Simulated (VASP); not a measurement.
Ni: single point with revPBE

Crystal: Ni.

```xyz
1
Lattice="0.0000 1.7692 1.7692 1.7692 0.0000 1.7692 1.7692 1.7692 0.0000" Properties=species:S:1:pos:R:3 pbc="T T T"
Ni    0.0000    0.0000    0.0000
```

* Program: VASP 6.6.1
* Task: single point
* Functional: revPBE
* Potentials or basis: VASP PAW PBE potentials, release 64 (Ni)
* Cutoff: 520 eV
* k mesh: 25 × 25 × 25
* Occupations: fermi-dirac, width 0.1 eV
* Spin: no spin polarisation

- Pressure: 0.3 GPa
- Band gap on the k mesh: zero (band 5 reaches 9.20 eV, above the bottom of band 6 at 8.27 eV)

Levels at points of the mesh, in eV from the Fermi level:
| k point | band 2 | band 3 | band 4 | band 5 | band 6 | band 7 | band 8 | band 9 |
| --- | --- | --- | --- | --- | --- | --- | --- | --- |
| (0.00, 0.00, 0.00) | -1.82 | -1.82 | -1.82 | -0.76 | -0.76 | 23.62 | 27.47 | 27.47 |

Wall time 37 s on 1 thread of Intel(R) Xeon(R) Platinum 8375C CPU @ 2.90GHz (Ice Lake), with other jobs on the host, peak memory 0.17 GiB.

Caveat: the PAW data sets were made with another functional, which shifts forces and pressure a little; the run has no spin polarisation. Spin polarisation is off, so any magnetic state and its effect on volume and gap are missing.
